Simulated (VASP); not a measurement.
# LaB6 (Amm2) in VASP: single point with PBE

Aim: the single point of LaB6 with PBE.

Program: VASP 6.6.1. These are calculated values, not measurements. Logs are shortened: lines on timing, memory, paths and dates and some standing lists are left out, and cuts for length are marked.

**1. The cell of the first run**

The structure is orthorhombic, space group Amm2 (No. 38). The conventional cell has a = 3.340 Å, b = 8.500 Å, c = 5.606 Å, α = 90.00°, β = 90.00°, γ = 90.00°. Within 3.8 Å of La (site symmetry mm2) lie 26 B at 2.77 to 3.77 Å and 2 La at 3.34 Å. Within 2.2 Å of B (site symmetry m) lie 4 B at 1.67 to 1.76 Å. Within 2.2 Å of B (site symmetry m) lie 4 B at 1.67 to 1.70 Å. Within 2.2 Å of B (site symmetry m) lie 6 B at 1.66 to 1.76 Å.

The cell was generated, and may not be a known phase.

**2. Single point, PBE**

The input, INCAR:

```
SYSTEM = LaB6
ALGO = Normal
EDIFF = 1E-6
ENCUT = 500
GGA = PE
GGA_COMPAT = .FALSE.
ISIF = 2
ISMEAR = 0
LASPH = .TRUE.
LCHARG = .FALSE.
LMAXMIX = 6
LREAL = .FALSE.
LWAVE = .FALSE.
NBANDS = 24
NELM = 200
PREC = Accurate
SIGMA = 0.2
```

The input, KPOINTS:

```
k-points
0
G
  5 4 4
  0 0 0
```

The input, POSCAR:

```
LaB6
1.0
    3.3403979045      0.0000000000      0.0000000000
    0.0000000000      4.2501631321      2.8030279776
    0.0000000000     -4.2501631321      2.8030279776
La B
1 6
Direct
    0.5000000000     -0.0965234014     -0.0965234014
    0.0000000000      0.2307107872      0.5950899232
    0.0000000000      0.5950899232      0.2307107872
    0.5000000000      0.2377077915      0.5865062174
    0.5000000000      0.5865062174      0.2377077915
    0.2515400189      0.4050627661      0.4050627661
    0.7484599811      0.4050627661      0.4050627661
```

Potentials or basis: VASP PAW PBE potentials, release 64 (La, B).

Run with:

```bash
$ cat potpaw_PBE.64/La/POTCAR potpaw_PBE.64/B/POTCAR > POTCAR
$ mpirun -np 1 vasp_std > vasp.out
```

OUTCAR:

```text
SYSTEM = LaB6
   EDIFF = 1E-6
   ENCUT = 500
   GGA = PE
   ISIF = 2
   ISMEAR = 0
   LASPH = .TRUE.
   LREAL = .FALSE.
   NELM = 200
   PREC = Accurate

 ion  position               nearest neighbor table
   1  0.500  0.903  0.903-   4 2.77   5 2.77   6 2.91   7 2.91
   2  0.000  0.231  0.595-   4 1.67   4 1.67   7 1.76   6 1.76
   3  0.000  0.595  0.231-   5 1.67   5 1.67   7 1.76   6 1.76
   4  0.500  0.238  0.587-   2 1.67   2 1.67   7 1.70   6 1.70   1 2.77
   5  0.500  0.587  0.238-   3 1.67   3 1.67   7 1.70   6 1.70   1 2.77
   6  0.252  0.405  0.405-   7 1.66   7 1.68   4 1.70   5 1.70   2 1.76   3 1.76   1 2.91
   7  0.748  0.405  0.405-   6 1.66   6 1.68   5 1.70   4 1.70   3 1.76   2 1.76   1 2.91

  LATTYP: Found a base centered orthorhombic cell.
 ALAT       =     5.6060559552
 B/A-ratio  =     1.5162756726
 C/A-ratio  =     0.5958552557

  Lattice vectors:

 A1 = (   0.0000000000,   4.2501631321,   2.8030279776)
 A2 = (   0.0000000000,  -4.2501631321,   2.8030279776)
 A3 = (   3.3403979045,   0.0000000000,   0.0000000000)

Analysis of symmetry for initial positions (statically):
=====================================================================
 Subroutine PRICEL returns:
 Original cell was already a primitive cell.

 Routine SETGRP: Setting up the symmetry group for a
 base centered orthorhombic supercell.

 Subroutine GETGRP returns: Found  4 space group operations
 (whereof  4 operations were pure point group operations)
 out of a pool of  8 trial point group operations.

The static configuration has the point symmetry C_2v.

Analysis of symmetry for dynamics (positions and initial velocities):
=====================================================================
 Subroutine PRICEL returns:
 Original cell was already a primitive cell.

 Routine SETGRP: Setting up the symmetry group for a
 base centered orthorhombic supercell.

 Subroutine GETGRP returns: Found  4 space group operations
 (whereof  4 operations were pure point group operations)
 out of a pool of  8 trial point group operations.

The dynamic configuration has the point symmetry C_2v.

 Subroutine INISYM returns: Found  4 space group operations
 (whereof  4 operations are pure point group operations),
 and found     1 'primitive' translations

----------------------------------------------------------------------------------------

                                     Primitive cell

  volume of cell :      79.5905

  direct lattice vectors                    reciprocal lattice vectors
     3.340397905  0.000000000  0.000000000     0.299365533  0.000000000  0.000000000
     0.000000000  4.250163132  2.803027978     0.000000000  0.117642543  0.178378526
     0.000000000 -4.250163132  2.803027978     0.000000000 -0.117642543  0.178378526

  length of vectors
     3.340397905  5.091252547  5.091252547     0.299365533  0.213678887  0.213678887

  position of ions in fractional coordinates (direct lattice)
     0.500000000  0.903476599  0.903476599
     0.000000000  0.230710787  0.595089923
     0.000000000  0.595089923  0.230710787
     0.500000000  0.237707792  0.586506217
     0.500000000  0.586506217  0.237707792
     0.251540019  0.405062766  0.405062766
     0.748459981  0.405062766  0.405062766

  ion indices of the primitive-cell ions
   primitive index   ion index
                 1           1
                 2           2
                 3           3
                 4           4
                 5           5
                 6           6
                 7           7

----------------------------------------------------------------------------------------

 KPOINTS: k-points

Automatic generation of k-mesh.
 Grid dimensions read from file:
 generate k-points for:    5    4    4

 Generating k-lattice:

  Cartesian coordinates                     Fractional coordinates (reciprocal lattice)
     0.059873107  0.000000000  0.000000000     0.200000000  0.000000000  0.000000000
     0.000000000  0.029410636  0.044594632     0.000000000  0.250000000  0.000000000
     0.000000000 -0.029410636  0.044594632     0.000000000  0.000000000  0.250000000

  Length of vectors
     0.059873107  0.053419722  0.053419722

  Shift w.r.t. Gamma in fractional coordinates (k-lattice)
     0.000000000  0.000000000  0.000000000

 Subroutine IBZKPT returns following result:
 ===========================================

 Found     21 irreducible k-points:

 Following reciprocal coordinates:
            Coordinates               Weight
  0.000000  0.000000  0.000000      1.000000
  0.200000  0.000000  0.000000      2.000000
  0.400000  0.000000  0.000000      2.000000
  0.000000  0.250000  0.000000      4.000000
  0.200000  0.250000  0.000000      8.000000
  0.400000  0.250000  0.000000      8.000000
[... 13 lines left out ...]
  0.200000  0.500000  0.500000      2.000000
  0.400000  0.500000  0.500000      2.000000
   k-points           NKPTS =     21   k-points in BZ     NKDIM =     21   number of bands    NBANDS=     24
   number of dos      NEDOS =    301   number of ions     NIONS =      7
   total plane-waves  NPLWV =  38400
   dimension x,y,z NGX =    24 NGY =   40 NGZ =   40
   dimension x,y,z NGXF=    48 NGYF=   80 NGZF=   80
   ions per type =               1   6
   NGX,Y,Z   is equivalent  to a cutoff of  11.94, 13.06, 13.06 a.u.
   NGXF,Y,Z  is equivalent  to a cutoff of  23.89, 26.12, 26.12 a.u.
 SYSTEM =  LaB6
   PREC   = accura    normal or accurate (medium, high low for compatibility)
   ISTART =      0    job   : 0-new  1-cont  2-samecut
   ICHARG =      2    charge: 1-file 2-atom 10-const
   ISPIN  =      1    spin polarized calculation?
   LNONCOLLINEAR =      F non collinear calculations
   LSORBIT =      F    spin-orbit coupling
   LASPH  =      T    aspherical Exc in radial PAW
   ENCUT  =  500.0 eV  36.75 Ry    6.06 a.u.   6.09  9.28  9.28*2*pi/ulx,y,z
   NELM   =    200;   NELMIN=  2; NELMDL= -5     # of ELM steps
   EDIFF  = 0.1E-05   stopping-criterion for ELM
   LREAL  =      F    real-space projection
   EDIFFG = 0.1E-04   stopping-criterion for IOM
   NSW    =      0    number of steps for IOM
   IBRION =     -1    ionic relax: 0-MD 1-quasi-New 2-CG
   NFREE  =      0    steps in history (QN), initial steepest desc. (CG)
   ISIF   =      2    stress and relaxation
   ISYM   =      2    0-nonsym 1-usesym 2-fastsym
   POTIM  = 0.5000    time-step for ionic-motion
   TEBEG  =    0.0;   TEEND  =   0.0 temperature during run
   PSTRESS=    0.0 pullay stress
   NELECT =      29.0000    total number of electrons
   NUPDOWN=      -1.0000    fix difference up-down
   EMIN   =  10.00;   EMAX   =-10.00  energy-range for DOS
   EFERMI =   0.00;   METHOD = LEGACY
   ISMEAR =     0;   SIGMA  =   0.20  broadening in eV -4-tet -1-fermi 0-gaus
   EFERMI_NEDOS =   21; number of points for ismear=-14 and -15
   IALGO  =     38    algorithm
   IMIX   =      4    mixing-type and parameters
     AMIX     =   0.40;   BMIX     =  1.00
     AMIX_MAG =   1.60;   BMIX_MAG =  1.00
  volume/ion in A,a.u.               =      11.37        76.73
  Fermi-wavevector in a.u.,A,eV,Ry     =   1.169285  2.209628 18.602262  1.367228
  Thomas-Fermi vector in A             =   2.305760
   LORBIT       =      0    0 simple, 1 ext, 2 COOP (PROOUT), +10 PAW based schemes
   GGA     = PE    functional components
   LHFCALC =     F    Hartree Fock is set to
   AEXX    =    0.0000 exact exchange contribution
   IVDW    =     0    specifies the selected vdW correction
   LEPSILON=     F    determine dielectric tensor
   LRPA    =     F    only Hartree local field effects (RPA)
 non-spin polarized calculation
 Gauss-broadening in eV      SIGMA  =   0.20
  energy-cutoff  :      500.00
  volume of cell :       79.59
 maximum number of plane-waves:      2048
   NGX = 13   NGY = 19   NGZ = 19

 number of electron      29.0000000 magnetization

 Free energy of the ion-electron system (eV)
  ---------------------------------------------------
  ext. energy  EPLUGINS =         0.00000000
  ---------------------------------------------------
  free energy    TOTEN  =       -44.15003502 eV

  energy without entropy =      -44.12249265  energy(sigma->0) =      -44.13626384

 E-fermi :   7.7125     XC(G=0): -10.7589

 val. band max:        7.6452616487   @ k =   0.4000   0.5000   0.5000
 cond. band min:       7.7774526210   @ k =   0.4000   0.2500   0.0000
 fundamental gap:      0.1321909723
 Fermi energy:         7.7124843014

 k-point     1 :       0.0000    0.0000    0.0000
  band No.  band energies     occupation
      1     -25.3210      2.00000
      2      -9.3140      2.00000
      3      -9.1773      2.00000
      4      -8.1647      2.00000
      5      -8.1609      2.00000
      6      -4.6174      2.00000
[... 16 lines left out ...]
     23      10.2050      0.00000
     24      10.8171      0.00000

 k-point     2 :       0.2000    0.0000    0.0000
  band No.  band energies     occupation
      1     -25.2443      2.00000
      2      -9.2153      2.00000
      3      -9.0861      2.00000
      4      -8.9154      2.00000
      5      -7.7362      2.00000
      6      -4.2364      2.00000
[... 16 lines left out ...]
     23      10.1504      0.00000
     24      10.4454      0.00000

 k-point     3 :       0.4000    0.0000    0.0000
  band No.  band energies     occupation
      1     -25.1155      2.00000
      2      -9.8825      2.00000
      3      -9.0479      2.00000
      4      -8.9323      2.00000
      5      -6.6619      2.00000
      6      -4.8547      2.00000
[... 16 lines left out ...]
     23      10.0595      0.00000
     24      10.4134      0.00000

 k-point     4 :       0.0000    0.2500    0.0000
  band No.  band energies     occupation
      1     -25.3194      2.00000
      2      -9.6808      2.00000
      3      -9.2113      2.00000
      4      -8.1609      2.00000
      5      -7.5712      2.00000
      6      -4.8251      2.00000
[... 16 lines left out ...]
     23      10.4401      0.00000
     24      10.5924      0.00000

 k-point     5 :       0.2000    0.2500    0.0000
  band No.  band energies     occupation
      1     -25.2428      2.00000
      2      -9.5168      2.00000
      3      -9.1171      2.00000
      4      -8.8748      2.00000
      5      -7.2761      2.00000
      6      -4.4402      2.00000
[... 16 lines left out ...]
     23      10.1792      0.00000
     24      10.3973      0.00000

 k-point     6 :       0.4000    0.2500    0.0000
  band No.  band energies     occupation
      1     -25.1142      2.00000
      2      -9.8570      2.00000
      3      -9.2199      2.00000
      4      -8.9575      2.00000
      5      -6.3892      2.00000
      6      -4.7879      2.00000
[... 16 lines left out ...]
     23      10.0019      0.00000
     24      10.0527      0.00000
[... 298 lines left out ...]
 k-point    18 :       0.4000   -0.2500    0.2500
  band No.  band energies     occupation
      1     -25.1137      2.00000
      2      -9.8586      2.00000
      3      -9.0677      2.00000
      4      -9.0172      2.00000
      5      -6.5646      2.00000
      6      -4.7987      2.00000
[... 16 lines left out ...]
     23      10.0226      0.00000
     24      10.0430      0.00000

 k-point    19 :       0.0000    0.5000    0.5000
  band No.  band energies     occupation
      1     -25.3166      2.00000
      2      -9.4175      2.00000
      3      -9.3689      2.00000
      4      -8.1531      2.00000
      5      -7.9678      2.00000
      6      -4.8994      2.00000
[... 16 lines left out ...]
     23       9.9669      0.00000
     24      10.4023      0.00000

 k-point    20 :       0.2000    0.5000    0.5000
  band No.  band energies     occupation
      1     -25.2402      2.00000
      2      -9.2967      2.00000
      3      -9.2644      2.00000
      4      -8.8666      2.00000
      5      -7.5848      2.00000
      6      -4.5706      2.00000
[... 16 lines left out ...]
     23      10.0586      0.00000
     24      10.1903      0.00000

 k-point    21 :       0.4000    0.5000    0.5000
  band No.  band energies     occupation
      1     -25.1119      2.00000
      2      -9.8346      2.00000
      3      -9.0890      2.00000
      4      -9.0868      2.00000
      5      -6.5204      2.00000
      6      -4.7344      2.00000
[... 16 lines left out ...]
     23      10.1011      0.00000
     24      10.1522      0.00000

------------------------ aborting loop because EDIFF is reached ----------------------------------------

  FORCE on cell =-STRESS in cart. coord.  units (eV):
  Direction    XX          YY          ZZ          XY          YZ          ZX
  --------------------------------------------------------------------------------------
  -------------------------------------------------------------------------------------
  Total        0.0745698     -0.1703042     -0.0952230      0.0000000      0.0000000      0.0000000
  in kB        1.5011098     -3.4282683     -1.9168636      0.0000000      0.0000000      0.0000000
  external PRESSURE =      -1.2813407 kB  Pullay stress =       0.0000000 kB

 VOLUME and BASIS-vectors are now :
 -----------------------------------------------------------------------------
  energy-cutoff  :      500.00
  volume of cell :       79.59
      direct lattice vectors                 reciprocal lattice vectors
     3.340397905  0.000000000  0.000000000     0.299365533  0.000000000  0.000000000
     0.000000000  4.250163132  2.803027978     0.000000000  0.117642543  0.178378526
     0.000000000 -4.250163132  2.803027978     0.000000000 -0.117642543  0.178378526

 POSITION                                       TOTAL-FORCE (eV/Angst)
 -----------------------------------------------------------------------------------
      1.67020      0.00000      5.06494         0.000000      0.000000     -0.000625
      0.00000     -1.54867      2.31474         0.000000      0.010268     -0.001191
      0.00000      1.54867      2.31474         0.000000     -0.010268     -0.001191
      1.67020     -1.48245      2.31029         0.000000      0.030880     -0.004414
      1.67020      1.48245      2.31029         0.000000     -0.030880     -0.004414
      0.84024      0.00000      2.27080        -0.008944      0.000000      0.005918
      2.50015      0.00000      2.27080         0.008944      0.000000      0.005918
 -----------------------------------------------------------------------------------
    total drift:                                0.000000     -0.000000      0.000335

  FREE ENERGIE OF THE ION-ELECTRON SYSTEM (eV)
  ---------------------------------------------------
  free  energy   TOTEN  =       -44.1500350183 eV

  energy  without entropy=      -44.1224926525  energy(sigma->0) =      -44.13626384
```

Wall time 40 s (1 thread of Intel Xeon (Emerald Rapids), shared host); peak memory 0.21 GiB.

Results:

```
Free energy            : -44.1500 eV
Pressure               : -0.1 GPa
Largest force          : 0.031 eV/Å
Band gap on the k mesh : zero (an odd number of electrons rules out a gap without spin polarisation)
```

Forces on the atoms (eV/Å):
```
La   0.000  0.000 -0.001
B    0.000  0.010 -0.001
B    0.000 -0.010 -0.001
B    0.000  0.031 -0.004
B    0.000 -0.031 -0.004
B   -0.009  0.000  0.006
B    0.009  0.000  0.006
```

Stress tensor (GPa, compression positive):
```
 0.15  0.00  0.00
 0.00 -0.34  0.00
 0.00  0.00 -0.19
```

Levels at points of the mesh, in eV from the Fermi level:
| k point | band 12 | band 13 | band 14 | band 15 | band 16 | band 17 |
| --- | --- | --- | --- | --- | --- | --- |
| (0.00, 0.00, 0.00) | -5.54 | -3.89 | -1.15 | 1.45 | 1.48 | 1.91 |
| (0.00, 0.50, 0.00) | -5.47 | -2.76 | -1.19 | 0.29 | 1.29 | 1.64 |
| (0.00, 0.50, 0.50) | -5.25 | -1.87 | -0.88 | -0.59 | 1.00 | 1.38 |

Caveat: the k points lie up to 0.38 Å⁻¹ apart, too coarse for converged energies and pressures of a metal; spin-orbit coupling is left out, which moves the levels of the heavy elements; an odd number of electrons without spin polarisation forces a metal; a magnetic or distorted state may lie lower.

The gap in the log of VASP goes by the Fermi energy; the results here count the filled bands.